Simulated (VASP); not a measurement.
Set up this calculation in VASP 6.6.1, as the native input.

* Task: single point
* Functional: PBEsol
* Potentials or basis: VASP PAW PBE potentials, release 64 (Mo_sv, S)
* Cutoff: 520 eV
* k mesh: 8 × 12 × 12
* Occupations: gaussian, width 0.15 eV
* Spin: no spin polarisation
* Dipole correction: no
* Further INCAR settings: ALGO = Fast; EDIFF = 1e-06; NBANDS = 64

The structure of MoS2 lies in POSCAR:

```
MoS2
1.0
    0.0000000000      0.0000000000      6.1247114470
    3.1411847469      5.4406915776      0.0000000000
   -6.2823694938     -0.0000000001      0.0000000000
Mo S
4 8
Direct
    0.5000000000      0.0000000000      0.5000000000
    0.5000000000      0.0000000000      0.0000000000
    0.5000000000      0.5000000000      0.5000000000
    0.5000000000      0.5000000000      0.0000000000
    0.2410625189      0.3333333333      0.6666666667
    0.2410625189      0.3333333333      0.1666666667
    0.2410625189      0.8333333333      0.6666666667
    0.2410625189      0.8333333333      0.1666666667
    0.7589374811      0.1666666667      0.3333333333
    0.7589374811      0.1666666667      0.8333333333
    0.7589374811      0.6666666667      0.3333333333
    0.7589374811      0.6666666667      0.8333333333
```

One way to write it, as run:

INCAR

```
ALGO = Fast
EDIFF = 1E-6
ENCUT = 520
GGA = PS
ISIF = 2
ISMEAR = 0
KPAR = 4
LASPH = True
LCHARG = False
LREAL = False
LWAVE = False
NBANDS = 64
NELM = 60
PREC = Accurate
SIGMA = 0.15
```

KPOINTS

```
k-points
0
Gamma
  8 12 12
```

Potentials or basis: VASP PAW PBE potentials, release 64 (Mo_sv, S).

Run with:

```sh
$ cat potpaw_PBE.64/Mo_sv/POTCAR potpaw_PBE.64/S/POTCAR > POTCAR
$ mpirun -np 4 vasp_std > vasp.out
```

It gave:

```
Pressure               : 0.0 GPa
Largest force          : 0.003 eV/Å
Band gap on the k mesh : zero (bands 52 and 53 overlap by 0.53 eV)
```

Caveat: the PAW data sets were made with another functional, which shifts forces and pressure a little; this functional lacks dispersion, which binds layers or chains, so the pressure and a relaxed spacing across them are unreliable.

Wall time 15 min on 4 MPI ranks on Oxide Virtual Turin-like Processor (shared host), peak memory 1.2 GiB a rank.
